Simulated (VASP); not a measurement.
# HCl in VASP: a series of runs

HCl is run at these levels: PBE; tasks: single point.

All numbers are computed with VASP 6.6.1; they aren't measurements. Logs are shortened: lines on timing, memory, paths and dates and some standing lists are left out, and cuts for length are marked.

## 1. The cell of the first run

The cell holds a disordered packing, 24 atoms: a = 9.266 Å, b = 9.266 Å, c = 9.266 Å, α = 90.00°, β = 90.00°, γ = 90.00°.

## 2. Single point, PBE

Contents of INCAR:

```
  PREC = Accurate
  ENCUT = 400
  EDIFF = 1E-6
  ISMEAR = -1
  SIGMA = 0.02
  LREAL = F
  LASPH = T
  NELM = 120
  ALGO = Normal
  ISIF = 2
  LWAVE = F
  LCHARG = F
  GGA = PE
  NBANDS = 66
  GGA_COMPAT = F
```

Contents of KPOINTS:

```
Automatic mesh
0
Gamma
  1 1 1
```

Contents of POSCAR:

```
HCl
1.0
    9.2661270000      0.0000000000      0.0000000000
    0.0000000000      9.2661270000      0.0000000000
    0.0000000000      0.0000000000      9.2661270000
Cl H
12 12
Direct
   -0.0636619809      0.6987277425      0.0864978432
    0.1325580796      0.6219319032      0.7870602248
    0.4755816535      0.5978333774      0.0507223784
    0.4631816508      0.9623869822      0.5660617429
    0.1287269212      0.3086834446      0.0686478828
    0.5633745361      0.1292125610      1.0576695096
    0.8625934007      0.9380834085      0.4565661576
    0.7119047688      0.5846563510      0.5626298884
    0.2718935322      0.8992646011      0.1044449315
    0.2929487153      0.6133954348      0.3940157522
    0.8871343982      1.0161634953      0.8694247338
    1.0141885601      0.3642082609      0.5567158749
    0.0020073111      0.6535632417     -0.0290196756
    0.0653131562      0.5131377975      0.7242184356
    0.4525731193      0.4640450104      0.0527728575
    0.4535443989      0.8569491871      0.4715022792
    0.0225013104      0.2547018835     -0.0074141008
    0.6730212094      0.0534203773      1.0151382557
    0.9874999555      0.8999552888      0.4264133224
    0.8150870369      0.6777157274      0.5296495505
    0.3445992053      1.0131201526      0.0771303912
    0.3747844164      0.6150142341      0.2737281714
    0.9187009848      0.9245718303      0.9705241467
    0.8842313515      0.4265859943      0.5587663541
```

Potentials or basis: VASP PAW PBE potentials, release 64 (Cl, H).

On the command line:

```bash
cat potpaw_PBE.64/Cl/POTCAR potpaw_PBE.64/H/POTCAR > POTCAR
mpirun -np 1 vasp_gam > vasp.out
```

OUTCAR:

```text
PREC = Accurate
   ENCUT = 400
   EDIFF = 1E-6
   ISMEAR = -1
   LREAL = F
   LASPH = T
   NELM = 120
   ISIF = 2
   GGA = PE

 ion  position               nearest neighbor table
   1  0.936  0.699  0.086-  13 1.30
   2  0.133  0.622  0.787-  14 1.32
   3  0.476  0.598  0.051-  15 1.26
   4  0.463  0.962  0.566-  16 1.32
   5  0.129  0.309  0.069-  17 1.31
   6  0.563  0.129  0.058-  18 1.30
[... 16 lines left out ...]
  23  0.919  0.925  0.971-  11 1.30
  24  0.884  0.427  0.559-  12 1.34

  LATTYP: Found a simple cubic cell.
 ALAT       =     9.2661270000

  Lattice vectors:

 A1 = (   9.2661270000,   0.0000000000,   0.0000000000)
 A2 = (   0.0000000000,   9.2661270000,   0.0000000000)
 A3 = (   0.0000000000,   0.0000000000,   9.2661270000)

Analysis of symmetry for initial positions (statically):
=====================================================================
 Subroutine PRICEL returns:
 Original cell was already a primitive cell.

 Routine SETGRP: Setting up the symmetry group for a
 simple cubic supercell.

 Subroutine GETGRP returns: Found  1 space group operations
 (whereof  1 operations were pure point group operations)
 out of a pool of 48 trial point group operations.

The static configuration has the point symmetry C_1 .

Analysis of symmetry for dynamics (positions and initial velocities):
=====================================================================
 Subroutine PRICEL returns:
 Original cell was already a primitive cell.

 Routine SETGRP: Setting up the symmetry group for a
 simple cubic supercell.

 Subroutine GETGRP returns: Found  1 space group operations
 (whereof  1 operations were pure point group operations)
 out of a pool of 48 trial point group operations.

The dynamic configuration has the point symmetry C_1 .

 Subroutine INISYM returns: Found  1 space group operations
 (whereof  1 operations are pure point group operations),
 and found     1 'primitive' translations

[... 108 lines left out ...]
   ISPIN  =      1    spin polarized calculation?
   LNONCOLLINEAR =      F non collinear calculations
   LSORBIT =      F    spin-orbit coupling
   LASPH  =      T    aspherical Exc in radial PAW
   ENCUT  =  400.0 eV  29.40 Ry    5.42 a.u.  15.11 15.11 15.11*2*pi/ulx,y,z
   NELM   =    120;   NELMIN=  2; NELMDL= -5     # of ELM steps
   EDIFF  = 0.1E-05   stopping-criterion for ELM
   LREAL  =      F    real-space projection
   EDIFFG = 0.1E-04   stopping-criterion for IOM
   NSW    =      0    number of steps for IOM
   IBRION =     -1    ionic relax: 0-MD 1-quasi-New 2-CG
   NFREE  =      0    steps in history (QN), initial steepest desc. (CG)
   ISIF   =      2    stress and relaxation
   ISYM   =      2    0-nonsym 1-usesym 2-fastsym
   POTIM  = 0.5000    time-step for ionic-motion
   TEBEG  =    0.0;   TEEND  =   0.0 temperature during run
   PSTRESS=    0.0 pullay stress
   NELECT =      96.0000    total number of electrons
   NUPDOWN=      -1.0000    fix difference up-down
   EMIN   =  10.00;   EMAX   =-10.00  energy-range for DOS
   EFERMI =   0.00;   METHOD = LEGACY
   ISMEAR =    -1;   SIGMA  =   0.02  broadening in eV -4-tet -1-fermi 0-gaus
   EFERMI_NEDOS =   21; number of points for ismear=-14 and -15
   IALGO  =     38    algorithm
   IMIX   =      4    mixing-type and parameters
     AMIX     =   0.40;   BMIX     =  1.00
     AMIX_MAG =   1.60;   BMIX_MAG =  1.00
  volume/ion in A,a.u.               =      33.15       223.71
  Fermi-wavevector in a.u.,A,eV,Ry     =   0.808972  1.528736  8.904145  0.654436
  Thomas-Fermi vector in A             =   1.917877
   LORBIT       =      0    0 simple, 1 ext, 2 COOP (PROOUT), +10 PAW based schemes
   GGA     = PE    functional components
   LHFCALC =     F    Hartree Fock is set to
   AEXX    =    0.0000 exact exchange contribution
   IVDW    =     0    specifies the selected vdW correction
   LEPSILON=     F    determine dielectric tensor
   LRPA    =     F    only Hartree local field effects (RPA)
 non-spin polarized calculation
  energy-cutoff  :      400.00
  volume of cell :      795.60
 maximum number of plane-waves:      7206
   NGX = 31   NGY = 31   NGZ = 31

 number of electron      96.0000022 magnetization

 Free energy of the ion-electron system (eV)
  ---------------------------------------------------
  ext. energy  EPLUGINS =         0.00000000
  ---------------------------------------------------
  free energy    TOTEN  =       -74.03125327 eV

  energy without entropy =      -74.03125327  energy(sigma->0) =      -74.03125327

 E-fermi :  -4.0179     XC(G=0):  -5.1936

 val. band max:       -4.5537213170   @ k =   0.0000   0.0000   0.0000
 cond. band min:       0.8247353709   @ k =   0.0000   0.0000   0.0000
 fundamental gap:      5.3784566879
 Fermi energy:        -4.0178608158

 k-point     1 :       0.0000    0.0000    0.0000
  band No.  band energies     occupation
      1     -18.7600      2.00000
      2     -18.7208      2.00000
      3     -18.6223      2.00000
      4     -18.5965      2.00000
      5     -18.4656      2.00000
      6     -18.3867      2.00000
[... 52 lines left out ...]
     59       3.0425      0.00000
     60       3.2665      0.00000
 [bands above 60 left out]

------------------------ aborting loop because EDIFF is reached ----------------------------------------

  FORCE on cell =-STRESS in cart. coord.  units (eV):
  Direction    XX          YY          ZZ          XY          YZ          ZX
  --------------------------------------------------------------------------------------
  -------------------------------------------------------------------------------------
  Total        0.4899167      1.5507575     -0.9658207     -0.3050869     -0.2999960     -0.3368172
  in kB        0.9865932      3.1229119     -1.9449675     -0.6143833     -0.6041312     -0.6782816
  external PRESSURE =       0.7215125 kB  Pullay stress =       0.0000000 kB

 VOLUME and BASIS-vectors are now :
 -----------------------------------------------------------------------------
  energy-cutoff  :      400.00
  volume of cell :      795.60
      direct lattice vectors                 reciprocal lattice vectors
     9.266127000  0.000000000  0.000000000     0.107919954  0.000000000  0.000000000
     0.000000000  9.266127000  0.000000000     0.000000000  0.107919954  0.000000000
     0.000000000  0.000000000  9.266127000     0.000000000  0.000000000  0.107919954

 POSITION                                       TOTAL-FORCE (eV/Angst)
 -----------------------------------------------------------------------------------
      8.67623      6.47450      0.80150        -0.360906      0.191027      0.438365
      1.22830      5.76290      7.29300         0.000400     -0.002172     -0.072396
      4.40680      5.53960      0.47000         0.192650      0.856205      0.028190
      4.29190      8.91760      5.24520        -0.003307     -0.452454     -0.452955
      1.19280      2.86030      0.63610        -0.422472     -0.173891     -0.230781
      5.22030      1.19730      0.53437         0.032458      0.272983      0.115231
[... 16 lines left out ...]
      8.51280      8.56720      8.99300         0.116180     -0.280985      0.135373
      8.19340      3.95280      5.17760         0.453621     -0.225368     -0.071652
 -----------------------------------------------------------------------------------
    total drift:                                0.000997     -0.001701      0.001196

  FREE ENERGIE OF THE ION-ELECTRON SYSTEM (eV)
  ---------------------------------------------------
  free  energy   TOTEN  =       -74.0312532663 eV

  energy  without entropy=      -74.0312532663  energy(sigma->0) =      -74.03125327
```

OSZICAR:

```text
N       E                     dE             d eps       ncg     rms          rms(c)
DAV:   1     0.832325511282E+03    0.83233E+03   -0.35150E+04   132   0.978E+02
DAV:   2     0.497861133568E+02   -0.78254E+03   -0.75352E+03   174   0.221E+02
DAV:   3    -0.726635302156E+02   -0.12245E+03   -0.12191E+03   160   0.988E+01
DAV:   4    -0.756488957682E+02   -0.29854E+01   -0.29717E+01   160   0.189E+01
DAV:   5    -0.757186203172E+02   -0.69725E-01   -0.69669E-01   168   0.299E+00    0.260E+01
DAV:   6    -0.743357904401E+02    0.13828E+01   -0.19898E+00   158   0.404E+00    0.148E+01
DAV:   7    -0.740473156775E+02    0.28847E+00   -0.17226E+00   160   0.387E+00    0.327E+00
DAV:   8    -0.740342351736E+02    0.13081E-01   -0.17047E-01   160   0.143E+00    0.127E+00
DAV:   9    -0.740328168597E+02    0.14183E-02   -0.13417E-02   168   0.424E-01    0.456E-01
DAV:  10    -0.740319421992E+02    0.87466E-03   -0.62839E-03   152   0.269E-01    0.251E-01
DAV:  11    -0.740317597985E+02    0.18240E-03   -0.63577E-04   168   0.952E-02    0.148E-01
DAV:  12    -0.740315958680E+02    0.16393E-03   -0.22284E-04   152   0.595E-02    0.551E-02
DAV:  13    -0.740313255950E+02    0.27027E-03   -0.18083E-04   160   0.740E-02    0.289E-02
DAV:  14    -0.740312672614E+02    0.58334E-04   -0.16708E-04   176   0.474E-02    0.137E-02
DAV:  15    -0.740312587434E+02    0.85180E-05   -0.22265E-05   152   0.172E-02    0.107E-02
DAV:  16    -0.740312564434E+02    0.23000E-05   -0.14501E-06   120   0.480E-03    0.767E-03
DAV:  17    -0.740312535065E+02    0.29369E-05   -0.48506E-06   144   0.908E-03    0.319E-03
DAV:  18    -0.740312532663E+02    0.24017E-06   -0.92748E-07   120   0.337E-03
   1 F= -.74031253E+02 E0= -.74031253E+02  d E =-.262866E-11
```

It took 1.7 min on 1 thread of Intel Xeon 8481C, shared host; peak memory 0.5 GiB.

What came out:

```yaml
Free_energy: -74.0313 eV
Pressure: 0.1 GPa
Largest_force: 1.621 eV/Å
```

Forces in eV/Å, atoms in the order of the input:
```
Cl  -0.361  0.191  0.438
Cl   0.000 -0.002 -0.072
Cl   0.193  0.856  0.028
Cl  -0.003 -0.452 -0.453
Cl  -0.422 -0.174 -0.231
Cl   0.032  0.273  0.115
Cl  -1.422  0.316  0.331
Cl   0.496  0.334 -0.141
Cl  -0.493 -0.371  0.144
Cl   0.691  0.043 -0.800
Cl  -0.090  0.228 -0.061
Cl  -0.580  0.051  0.038
H    0.232 -0.099 -0.287
H    0.217  0.091 -0.042
H   -0.101 -1.013 -0.044
H   -0.057  0.438  0.481
H    0.441  0.085  0.258
H    0.066  0.007 -0.178
H    1.527 -0.378 -0.391
H   -0.612 -0.248  0.142
H    0.318  0.335 -0.120
H   -0.642 -0.005  0.779
H    0.116 -0.281  0.135
H    0.454 -0.225 -0.072
```

Levels at points of the mesh, in eV from the Fermi level:
```
           k point  band 44  band 45  band 46  band 47  band 48  band 49  band 50  band 51  band 52  band 53
(0.00, 0.00, 0.00)    -0.80    -0.69    -0.67    -0.62    -0.54     4.84     5.69     6.03     6.23     6.41
```

Caveat: the k points lie up to 0.68 Å⁻¹ apart.

(Continued in part 2 of 2.)
